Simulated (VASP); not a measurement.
# NbTe8Mo3 (P-3m1) in VASP: further runs

The runs below take NbTe8Mo3 through single point, relaxation of cell and atoms, with PBE.

Program: VASP 6.6.1. These are calculated values, not measurements. Logs are shortened: lines on timing, memory, paths and dates and some standing lists are left out, and cuts for length are marked.

### Step 1. The cell of the first run

It takes space group P-3m1 (No. 164, trigonal). The conventional cell has a = 3.558 Å, b = 3.558 Å, c = 30.455 Å, α = 90.00°, β = 90.00°, γ = 120.00°. Within 3.7 Å of Nb (site symmetry -3m) lie 6 Te at 2.80 Å and 6 Nb at 3.56 Å. Within 3.6 Å of Te (site symmetry 3m) lie 3 Mo at 2.76 Å and 6 Te at 3.56 Å. Within 3.6 Å of Te (site symmetry 3m) lie 3 Mo at 2.76 Å and 6 Te at 3.56 Å. Te (site symmetry 3m) has 3 Mo at 2.75 Å and 6 Te at 3.56 Å within 3.6 Å. Te (site symmetry 3m) has 3 Nb at 2.80 Å and 6 Te at 3.56 Å within 3.7 Å. Mo (site symmetry 3m) has 6 Te at 2.75 to 2.76 Å and 6 Mo at 3.56 Å within 3.6 Å. Mo (site symmetry -3m) has 6 Te at 2.76 Å and 6 Mo at 3.56 Å within 3.6 Å.

### Step 2. Single point, PBE

File INCAR:

```
SYSTEM = NbTe8Mo3
  PREC = Accurate
  ENCUT = 520
  EDIFF = 1E-6
  ISMEAR = 0
  SIGMA = 0.1
  LREAL = .FALSE.
  LASPH = .TRUE.
  NELM = 100
  ALGO = Normal
  ISIF = 2
  LWAVE = .FALSE.
  LCHARG = .TRUE.
  GGA = PE
  LELF = .TRUE.
  LVHAR = .TRUE.
  NBANDS = 64
```

File KPOINTS:

```
regular mesh
0
G
  6 6 1
  0 0 0
```

File POSCAR:

```
NbTe8Mo3
1.0
    3.5584073124     -0.0000000028      0.0000000000
   -1.7792036538      3.0816711309      0.0000000000
    0.0000000000      0.0000000000     30.4554537016
Nb Te Mo
1 8 3
Direct
    0.0000000000      0.0000000000      0.0000000000
    0.6666666667      0.3333333333      0.1887146214
    0.6666666667      0.3333333333      0.4397024813
    0.6666666667      0.3333333333      0.6907123583
    0.6666666667      0.3333333333      0.9376376724
    0.3333333333      0.6666666667      0.0623623276
    0.3333333333      0.6666666667      0.3092876417
    0.3333333333      0.6666666667      0.5602975187
    0.3333333333      0.6666666667      0.8112853786
    0.0000000000      0.0000000000      0.2490434221
    0.0000000000      0.0000000000      0.5000000000
    0.0000000000      0.0000000000      0.7509565779
```

Potentials or basis: VASP PAW PBE potentials, release 64 (Nb_sv, Te, Mo_sv).

The run is started by

```
$ cat potpaw_PBE.64/Nb_sv/POTCAR potpaw_PBE.64/Te/POTCAR potpaw_PBE.64/Mo_sv/POTCAR > POTCAR
$ mpirun -np 1 vasp_std > vasp.out
```

OUTCAR:

```text
SYSTEM = NbTe8Mo3
   PREC = Accurate
   ENCUT = 520
   EDIFF = 1E-6
   ISMEAR = 0
   LREAL = .FALSE.
   LASPH = .TRUE.
   NELM = 100
   ISIF = 2
   GGA = PE

 ion  position               nearest neighbor table
   1  0.000  0.000  0.000-   5 2.80   6 2.80   6 2.80   5 2.80   5 2.80   6 2.80
   2  0.667  0.333  0.189-  10 2.76  10 2.76  10 2.76
   3  0.667  0.333  0.440-  11 2.76  11 2.76  11 2.76
   4  0.667  0.333  0.691-  12 2.75  12 2.75  12 2.75
   5  0.667  0.333  0.938-   1 2.80   1 2.80   1 2.80
   6  0.333  0.667  0.062-   1 2.80   1 2.80   1 2.80
   7  0.333  0.667  0.309-  10 2.75  10 2.75  10 2.75
   8  0.333  0.667  0.560-  11 2.76  11 2.76  11 2.76
   9  0.333  0.667  0.811-  12 2.76  12 2.76  12 2.76
  10  0.000  0.000  0.249-   7 2.75   7 2.75   7 2.75   2 2.76   2 2.76   2 2.76
  11  0.000  0.000  0.500-   3 2.76   8 2.76   8 2.76   3 2.76   3 2.76   8 2.76
  12  0.000  0.000  0.751-   4 2.75   4 2.75   4 2.75   9 2.76   9 2.76   9 2.76

  LATTYP: Found a hexagonal cell.
 ALAT       =     3.5584073124
 C/A-ratio  =     8.5587317662

  Lattice vectors:

 A1 = (   3.5584073124,  -0.0000000028,   0.0000000000)
 A2 = (  -1.7792036538,   3.0816711309,   0.0000000000)
 A3 = (   0.0000000000,   0.0000000000,  30.4554537016)

Analysis of symmetry for initial positions (statically):
=====================================================================
 Subroutine PRICEL returns:
 Original cell was already a primitive cell.

 Routine SETGRP: Setting up the symmetry group for a
 hexagonal supercell.

 Subroutine GETGRP returns: Found 12 space group operations
 (whereof 12 operations were pure point group operations)
 out of a pool of 24 trial point group operations.

The static configuration has the point symmetry D_3d.

Analysis of symmetry for dynamics (positions and initial velocities):
=====================================================================
 Subroutine PRICEL returns:
 Original cell was already a primitive cell.

 Routine SETGRP: Setting up the symmetry group for a
 hexagonal supercell.

 Subroutine GETGRP returns: Found 12 space group operations
 (whereof 12 operations were pure point group operations)
 out of a pool of 24 trial point group operations.

The dynamic configuration has the point symmetry D_3d.

 Subroutine INISYM returns: Found 12 space group operations
 (whereof 12 operations are pure point group operations),
 and found     1 'primitive' translations

----------------------------------------------------------------------------------------

                                     Primitive cell

  volume of cell :     333.9697

  direct lattice vectors                    reciprocal lattice vectors
     3.558407312 -0.000000003  0.000000000     0.281024602  0.162249630  0.000000000
    -1.779203654  3.081671131  0.000000000     0.000000000  0.324499260  0.000000000
     0.000000000  0.000000000 30.455453702     0.000000000  0.000000000  0.032834842

  length of vectors
     3.558407312  3.558407312 30.455453702     0.324499260  0.324499260  0.032834842

  position of ions in fractional coordinates (direct lattice)
     0.000000000  0.000000000  0.000000000
     0.666666667  0.333333333  0.188714621
     0.666666667  0.333333333  0.439702481
     0.666666667  0.333333333  0.690712358
     0.666666667  0.333333333  0.937637672
     0.333333333  0.666666667  0.062362328
     0.333333333  0.666666667  0.309287642
     0.333333333  0.666666667  0.560297519
     0.333333333  0.666666667  0.811285379
     0.000000000  0.000000000  0.249043422
     0.000000000  0.000000000  0.500000000
     0.000000000  0.000000000  0.750956578

  ion indices of the primitive-cell ions
   primitive index   ion index
                 1           1
                 2           2
                 3           3
                 4           4
                 5           5
                 6           6
                 7           7
                 8           8
                 9           9
                10          10
                11          11
                12          12

----------------------------------------------------------------------------------------

 KPOINTS: regular mesh

Automatic generation of k-mesh.
 Grid dimensions read from file:
 generate k-points for:    6    6    1

 Generating k-lattice:

  Cartesian coordinates                     Fractional coordinates (reciprocal lattice)
     0.046837434  0.027041605  0.000000000     0.166666667 -0.000000000  0.000000000
     0.000000000  0.054083210  0.000000000     0.000000000  0.166666667  0.000000000
     0.000000000  0.000000000  0.032834842     0.000000000  0.000000000  1.000000000

  Length of vectors
     0.054083210  0.054083210  0.032834842

  Shift w.r.t. Gamma in fractional coordinates (k-lattice)
     0.000000000  0.000000000  0.000000000

 Subroutine IBZKPT returns following result:
 ===========================================

 Found      7 irreducible k-points:

 Following reciprocal coordinates:
            Coordinates               Weight
  0.000000  0.000000  0.000000      1.000000
  0.166667  0.000000  0.000000      6.000000
  0.333333  0.000000  0.000000      6.000000
  0.500000  0.000000  0.000000      3.000000
  0.166667  0.166667  0.000000      6.000000
  0.333333  0.166667  0.000000     12.000000
  0.333333  0.333333  0.000000      2.000000
   k-points           NKPTS =      7   k-points in BZ     NKDIM =      7   number of bands    NBANDS=     64
   number of dos      NEDOS =    301   number of ions     NIONS =     12
   total plane-waves  NPLWV = 188160
   dimension x,y,z NGX =    28 NGY =   28 NGZ =  240
   dimension x,y,z NGXF=    56 NGYF=   56 NGZF=  480
   ions per type =               1   8   3
   NGX,Y,Z   is equivalent  to a cutoff of  13.08, 13.08, 13.10 a.u.
   NGXF,Y,Z  is equivalent  to a cutoff of  26.16, 26.16, 26.20 a.u.
 SYSTEM =  NbTe8Mo3
   PREC   = accura    normal or accurate (medium, high low for compatibility)
   ISTART =      0    job   : 0-new  1-cont  2-samecut
   ICHARG =      2    charge: 1-file 2-atom 10-const
   ISPIN  =      1    spin polarized calculation?
   LNONCOLLINEAR =      F non collinear calculations
   LSORBIT =      F    spin-orbit coupling
   LASPH  =      T    aspherical Exc in radial PAW
   ENCUT  =  520.0 eV  38.22 Ry    6.18 a.u.   6.62  6.62 56.63*2*pi/ulx,y,z
   NELM   =    100;   NELMIN=  2; NELMDL= -5     # of ELM steps
   EDIFF  = 0.1E-05   stopping-criterion for ELM
   LREAL  =      F    real-space projection
   EDIFFG = 0.1E-04   stopping-criterion for IOM
   NSW    =      0    number of steps for IOM
   IBRION =     -1    ionic relax: 0-MD 1-quasi-New 2-CG
   NFREE  =      0    steps in history (QN), initial steepest desc. (CG)
   ISIF   =      2    stress and relaxation
   ISYM   =      2    0-nonsym 1-usesym 2-fastsym
   POTIM  = 0.5000    time-step for ionic-motion
   TEBEG  =    0.0;   TEEND  =   0.0 temperature during run
   PSTRESS=    0.0 pullay stress
   NELECT =     103.0000    total number of electrons
   NUPDOWN=      -1.0000    fix difference up-down
   EMIN   =  10.00;   EMAX   =-10.00  energy-range for DOS
   EFERMI =   0.00;   METHOD = LEGACY
   ISMEAR =     0;   SIGMA  =   0.10  broadening in eV -4-tet -1-fermi 0-gaus
   EFERMI_NEDOS =   21; number of points for ismear=-14 and -15
   IALGO  =     38    algorithm
   IMIX   =      4    mixing-type and parameters
     AMIX     =   0.40;   BMIX     =  1.00
     AMIX_MAG =   1.60;   BMIX_MAG =  1.00
  volume/ion in A,a.u.               =      27.83       187.81
  Fermi-wavevector in a.u.,A,eV,Ry     =   1.106076  2.090180 16.645418  1.223404
  Thomas-Fermi vector in A             =   2.242572
   LORBIT       =      0    0 simple, 1 ext, 2 COOP (PROOUT), +10 PAW based schemes
   GGA     = PE    functional components
   LHFCALC =     F    Hartree Fock is set to
   AEXX    =    0.0000 exact exchange contribution
   IVDW    =     0    specifies the selected vdW correction
   LEPSILON=     F    determine dielectric tensor
   LRPA    =     F    only Hartree local field effects (RPA)
 non-spin polarized calculation
 Gauss-broadening in eV      SIGMA  =   0.10
  energy-cutoff  :      520.00
  volume of cell :      333.97
 maximum number of plane-waves:      9089
 NGX is ok and might be reduce to    28

 number of electron     102.9999993 magnetization

 Free energy of the ion-electron system (eV)
  ---------------------------------------------------
  ext. energy  EPLUGINS =         0.00000000
  ---------------------------------------------------
  free energy    TOTEN  =       -70.30385923 eV

  energy without entropy =      -70.27136371  energy(sigma->0) =      -70.28761147

 E-fermi :   7.4284     XC(G=0):  -9.8165

 val. band max:        7.4081297658   @ k =   0.3333   0.3333   0.0000
 cond. band min:       7.4976980589   @ k =   0.1667   0.1667   0.0000
 fundamental gap:      0.0895682932
 Fermi energy:         7.4284323380

 k-point     1 :       0.0000    0.0000    0.0000
  band No.  band energies     occupation
      1     -54.0738      2.00000
      2     -54.0665      2.00000
      3     -54.0665      2.00000
      4     -47.8709      2.00000
      5     -28.1553      2.00000
      6     -28.1484      2.00000
[... 55 lines left out ...]
     62      10.7164      0.00000
     63      10.7523      0.00000

 k-point     2 :       0.1667    0.0000    0.0000
  band No.  band energies     occupation
      1     -54.0718      2.00000
      2     -54.0645      2.00000
      3     -54.0645      2.00000
      4     -47.8672      2.00000
      5     -28.1671      2.00000
      6     -28.1591      2.00000
[... 319 lines left out ...]
     62       9.0156      0.00000
     63       9.4931      0.00000

 k-point     7 :       0.3333    0.3333    0.0000
  band No.  band energies     occupation
      1     -54.0647      2.00000
      2     -54.0574      2.00000
      3     -54.0574      2.00000
      4     -47.8543      2.00000
      5     -28.2163      2.00000
      6     -28.2163      2.00000
[... 55 lines left out ...]
     62       9.3755      0.00000
     63       9.6356      0.00000
 [bands above 63 left out]

------------------------ aborting loop because EDIFF is reached ----------------------------------------

  FORCE on cell =-STRESS in cart. coord.  units (eV):
  Direction    XX          YY          ZZ          XY          YZ          ZX
  --------------------------------------------------------------------------------------
  -------------------------------------------------------------------------------------
  Total       -0.2430969     -0.2430969      0.7888191      0.0000000      0.0000000     -0.0000000
  in kB       -1.1662266     -1.1662266      3.7842600      0.0000000      0.0000000     -0.0000000
  external PRESSURE =       0.4839356 kB  Pullay stress =       0.0000000 kB

 VOLUME and BASIS-vectors are now :
 -----------------------------------------------------------------------------
  energy-cutoff  :      520.00
  volume of cell :      333.97
      direct lattice vectors                 reciprocal lattice vectors
     3.558407312 -0.000000003  0.000000000     0.281024602  0.162249630  0.000000000
    -1.779203654  3.081671131  0.000000000     0.000000000  0.324499260  0.000000000
     0.000000000  0.000000000 30.455453702     0.000000000  0.000000000  0.032834842

 POSITION                                       TOTAL-FORCE (eV/Angst)
 -----------------------------------------------------------------------------------
      0.00000      0.00000      0.00000        -0.000000     -0.000000     -0.000000
      1.77920      1.02722      5.74739        -0.000000     -0.000000     -0.041037
      1.77920      1.02722     13.39134        -0.000000      0.000000     -0.040538
      1.77920      1.02722     21.03596         0.000000     -0.000000     -0.040747
      1.77920      1.02722     28.55618         0.000000      0.000000      0.001202
      0.00000      2.05445      1.89927         0.000000     -0.000000     -0.001202
      0.00000      2.05445      9.41950        -0.000000      0.000000      0.040747
      0.00000      2.05445     17.06412         0.000000     -0.000000      0.040538
      0.00000      2.05445     24.70806         0.000000      0.000000      0.041037
      0.00000      0.00000      7.58473        -0.000000     -0.000000     -0.001267
      0.00000      0.00000     15.22773        -0.000000     -0.000000     -0.000000
      0.00000      0.00000     22.87072        -0.000000      0.000000      0.001267
 -----------------------------------------------------------------------------------
    total drift:                               -0.000000     -0.000000      0.000000

  FREE ENERGIE OF THE ION-ELECTRON SYSTEM (eV)
  ---------------------------------------------------
  free  energy   TOTEN  =       -70.3038592308 eV

  energy  without entropy=      -70.2713637093  energy(sigma->0) =      -70.28761147
```

Wall time 7.1 min (1 thread of AMD EPYC 7R13 (Zen 3), shared host); peak memory 0.48 GiB.

What came out:

| Property | Result |
| --- | --- |
| Free energy | -70.3039 eV |
| Pressure | 0.0 GPa |
| Largest force | 0.041 eV/Å |
| Band gap on the k mesh | zero (an odd number of electrons rules out a gap without spin polarisation) |

Forces on the atoms (eV/Å):
```
Nb   0.000  0.000  0.000
Te   0.000  0.000 -0.041
Te   0.000  0.000 -0.041
Te   0.000  0.000 -0.041
Te   0.000  0.000  0.001
Te   0.000  0.000 -0.001
Te   0.000  0.000  0.041
Te   0.000  0.000  0.041
Te   0.000  0.000  0.041
Mo   0.000  0.000 -0.001
Mo   0.000  0.000  0.000
Mo   0.000  0.000  0.001
```

Stress tensor (GPa, compression positive):
```
-0.12  0.00  0.00
 0.00 -0.12  0.00
 0.00  0.00  0.38
```

Levels at points of the mesh, in eV from the Fermi level:
```csv
k point,band 49,band 50,band 51,band 52,band 53,band 54,band 55,band 56
"(0.00, 0.00, 0.00)",-0.91,-0.35,0.17,0.17,1.06,1.06,1.09,1.09
"(0.50, 0.00, 0.00)",-0.91,-0.86,-0.83,-0.45,0.43,0.43,0.43,0.83
```

Caveat: spin-orbit coupling is left out, which moves the levels of the heavy elements; this functional lacks dispersion, which binds layers or chains, so the pressure and a relaxed spacing across them are unreliable; an odd number of electrons without spin polarisation forces a metal; a magnetic or distorted state may lie lower.

(Continued in part 2 of 2.)

The gap in the log of VASP goes by the Fermi energy; the results here count the filled bands.